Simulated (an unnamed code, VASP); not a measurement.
# FeCu in VASP and in the unnamed code

File INCAR:

```
PREC     = Accurate       # precision mode
ENCUT    = 820            # plane-wave cutoff, eV
EDIFF    = 1E-6           # SCF threshold, eV
ISMEAR   = 0              # smearing method
SIGMA    = 0.1            # smearing width, eV
LREAL    = False          # projectors in reciprocal space
LASPH    = True           # aspherical terms in the spheres
NELM     = 200            # most SCF steps
ALGO     = Normal         # electronic algorithm
ISIF     = 2              # what is computed and relaxed
LWAVE    = False          # write WAVECAR
LCHARG   = False          # write CHGCAR
ISPIN    = 2              # spin polarisation
MAGMOM   = 4 0            # initial moments
LORBIT   = 11             # projections on sites
LMAXMIX  = 4              # l up to which the mixer works
GGA      = PE             # functional
NBANDS   = 28             # bands
GGA_COMPAT= False
```

Contents of KPOINTS:

```
regular mesh
0
Gamma
  8 8 4
```

Contents of POSCAR:

```
FeCu
1.0
    1.4382720000     -1.9879340000      0.0000000000
    1.4382720000      1.9879340000      0.0000000000
    0.0000000000      0.0000000000      4.1381350000
Fe Cu
1 1
Direct
    0.0000000000      0.0000000000      0.0000000000
    0.5000000000      0.5000000000      0.5000000000
```

Input for the unnamed code:

```yaml
crystal:
  lattice:
    - [1.438272, -1.987934, 0.0]
    - [1.438272, 1.987934, 0.0]
    - [0.0, 0.0, 4.138135]
  atoms:
    - { symbol: Fe, position: [0.0, 0.0, 0.0], spin: 4.0 }
    - { symbol: Cu, position: [0.5, 0.5, 0.5] }
basis:
  ecutwfc: 420
kpoints:
  mp_grid: { grid: [8, 8, 4] }
hamiltonian:
  xc: pbe
scf:
  occupations: { method: gaussian, width: 0.1 }
output:
  forces: true
  stress: true
  eigenvalues: true
  populations: true
magnetization:
  spin_polarized: true
```

Alike in both runs: task single point; functional PBE; k mesh 8 × 8 × 4; occupations gaussian, width 0.1 eV; collinear spin.

|  | VASP | unnamed code |
| --- | --- | --- |
| version | VASP 6.6.1 | unnamed code |
| potentials or method | VASP PAW PBE potentials, release 64 (Fe_sv, Cu_sv_GW) | scalar-relativistic, plane waves, PAW |
| plane-wave cutoff (eV) | 820 | 420 |
| valence electrons in the cell | 35 | 35 |

VASP gave:

| Quantity | Value |
| --- | --- |
| gap on the k mesh at the Fermi level (eV) | none |
| pressure (GPa) | 0.3 |
| traceless stress, the component that is largest in VASP (GPa) | -0.30 |
| net moment per atom (μB) | 1.32 |
| size of the moment on the site where the two differ most (μB) | 2.50 |

Which values does the unnamed code return?

gap on the k mesh at the Fermi level (eV): none; pressure (GPa): 1.6; traceless stress, the component that is largest in VASP (GPa): -0.33; net moment per atom (μB): 1.32; size of the moment on the site where the two differ most (μB): 2.57.

Site moments also hang on the region over which each program counts them. A gap of «none» marks a metal or a gap that the smearing closes.

The k mesh is coarse, so the values compare programs but aren't converged.

How long it took:

- unnamed code: 7.4 s of wall time on 1 thread of an Arm Neoverse V2, started by `dft run input.yaml --threads 1 --pin off --max-ram 2560MiB --backend cpu --events-out ev --progress --plain --runs-dir out`.

Each time is that of a single run on a host shared with other jobs, which can slow it. A time includes anything else that the run computed. The unnamed code was a development build. These times show the scale of the cost.
